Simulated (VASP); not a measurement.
Input of a VASP 6.6.1 run:

File POSCAR:

```
PbSe
1.0
    0.0000000000      3.0696893648      3.1835748402
    3.0696893648      0.0000000000      3.1835748402
    3.0696893648      3.0696893648      0.0000000000
Pb Se
1 1
Direct
    0.0000000000      0.0000000000      0.0000000000
    0.5000000000      0.5000000000      0.5000000000
```

Contents of INCAR.step1:

```
PREC = Accurate
ENCUT = 520
EDIFF = 1E-5
ISMEAR = 0
SIGMA = 0.01
LREAL = F
LASPH = T
NELM = 60
ALGO = Normal
ISIF = 2
LWAVE = T
LCHARG = F
GGA = PE
NBANDS = 17
KPAR = 2
```

The input INCAR.step2:

```
PREC = Accurate
ENCUT = 520
EDIFF = 1E-7
ISMEAR = 0
SIGMA = 0.01
LREAL = F
LASPH = T
NELM = 60
ALGO = Normal
ISIF = 2
LWAVE = F
LCHARG = F
GGA = PE
LHFCALC = T
HFSCREEN = 0.2079
PRECFOCK = Normal
ISTART = 1
NBANDS = 17
KPAR = 2
```

The input KPOINTS:

```
Automatic mesh
0
Gamma
  6 6 6
```

Potentials or basis: VASP PAW PBE potentials, release 64 (Pb_d, Se).

Run with:

```bash
$ cat potpaw_PBE.64/Pb_d/POTCAR potpaw_PBE.64/Se/POTCAR > POTCAR
$ cp INCAR.step1 INCAR
$ mpirun -np 2 vasp_std > vasp.out
$ cp INCAR.step2 INCAR
$ mpirun -np 2 vasp_std > vasp.out
```

(1) Estimate the band gap on the k mesh.

(2) Estimate the pressure.

## Answers

(1) 0.83 eV.

(2) -0.9 GPa.

Caveat: the cell differs from its parent crystal (uniaxial z strain +3.7%); the PAW data sets were made with another functional, which shifts forces and pressure a little; spin-orbit coupling is left out, which moves the levels of the heavy elements.

Time and hardware: the HSE06 single point behind this (2 atoms in its input) needed 1.8 h on 2 MPI ranks of Intel Xeon Platinum 8259CL (Skylake/Cascade Lake). The host was shared with other jobs, which can slow a run.
